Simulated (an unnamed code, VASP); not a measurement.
# Ca3GdCu in VASP and in the unnamed code

File INCAR:

```
SYSTEM = Ca3GdCu
PREC = Accurate
ENCUT = 520
EDIFF = 1E-6
ISMEAR = -1
SIGMA = 0.0513
LREAL = .False.
LASPH = .True.
NELM = 150
ALGO = Normal
ISIF = 2
LWAVE = .False.
LCHARG = .False.
ISPIN = 2
MAGMOM = 8.04 0.02 0.12 0.12 0.16
LORBIT = 11
LMAXMIX = 6
GGA = PE
NBANDS = 42
```

File KPOINTS:

```
Automatic mesh
0
Gamma
  6 6 6
  0 0 0
```

The input POSCAR:

```
Ca3GdCu
1.0
    0.0000000000      4.4747959800      0.0000000000
    4.4747959800      0.0000000000      0.0000000000
    2.2373974900      2.2373974900     -5.7212529400
Gd Cu Ca
1 1 3
Direct
    0.1160900000      0.1160900000      0.7678200000
    0.5141000000      0.5141000000      0.9718000000
    0.8662700000      0.3662700000      0.2674600000
    0.3662700000      0.8662700000      0.2674600000
    0.7359000000      0.7359000000      0.5282000000
```

Input for the unnamed code:

```yaml
crystal:
  lattice:
    - [0.0, 4.47479598, 0.0]
    - [4.47479598, 0.0, 0.0]
    - [2.23739749, 2.23739749, -5.72125294]
  atoms:
    - { symbol: Gd, position: [0.11609, 0.11609, 0.76782] }
    - { symbol: Cu, position: [0.5141, 0.5141, 0.9718] }
    - { symbol: Ca, position: [0.86627, 0.36627, 0.26746] }
    - { symbol: Ca, position: [0.36627, 0.86627, 0.26746] }
    - { symbol: Ca, position: [0.7359, 0.7359, 0.5282] }
kpoints:
  mp_grid: { grid: [6, 6, 6], shift: [0, 0, 0] }
  band_path:
    path:
      - [0.0, 0.0, 0.0]
      - [0.5, 0.5, 0.5]
      - [0.5, 0.5, 0.75]
      - [0.5, 0.0, 0.5]
      - [0.0, 0.0, 0.0]
      - [0.0, 0.0, 0.5]
      - [0.42353297, 0.0, 0.71176649]
      - [0.57646703, 0.0, 0.28823351]
      - [0.0, 0.0, 0.0]
      - [0.5, 0.5, 0.5]
      - [0.57646703, 0.42353297, 0.5]
    npoints: 6
magnetization:
  spin_polarized: true
scf:
  occupations: { method: fermi_dirac, width: 0.0513 }
  lower_state_search: "off"
  max_iter: 200
hamiltonian:
  pseudopotentials: { kind: paw }
  xc: pbe
basis:
  ecutwfc: 420
  fft_grid_basis: typed
output:
  forces: true
  stress: true
  eigenvalues: true
  bader: true
  populations: true
  elf: true
  write_potential: true
  volumetric_format: npy
  dos:
    e_range: [-12, 8]
    de: 0.05
    projected: { site_lists: { Ca: [Ca], Cu: [Cu], Gd: [Gd] } }
checkpoint:
  read: saved_state
```

Alike in both runs: task single point; functional PBE; k mesh 6 × 6 × 6; occupations fermi-dirac, width 0.0513 eV; collinear spin.

|  | VASP | unnamed code |
| --- | --- | --- |
| version | VASP 6.6.1 | unnamed code |
| potentials or method | VASP PAW PBE potentials, release 64 (Gd, Cu, Ca_sv) | PAW plane waves |
| plane-wave cutoff (eV) | 520 | 420 |
| valence electrons in the cell | 59 | 67 |

The unnamed code gave:

* pressure (GPa): 15.1
* traceless stress, the component that is largest in VASP (GPa): 0.39
* rms of the force components (eV/Å): 0.959
* net moment per atom (μB): 1.73
* size of the moment on the site where the two differ most (μB): 7.31

Task: Which values does VASP return?

Result: Pressure (GPa): 15.1; traceless stress, the component that is largest in VASP (GPa): 0.41; rms of the force components (eV/Å): 0.965; net moment per atom (μB): 1.73; size of the moment on the site where the two differ most (μB): 7.01.

Site moments also hang on the region over which each program counts them. Atom by atom the forces differ by 0.008 eV/Å (rms over components). The functional is the same, so the differences come from potentials, cutoffs and numerics. VASP's potentials hold 59 valence electrons a cell and the unnamed code's 67, so a difference there can come from the potentials and not from the codes. The unnamed code's warnings: structure snapped to symmetry.

Neither program's run includes spin-orbit coupling.
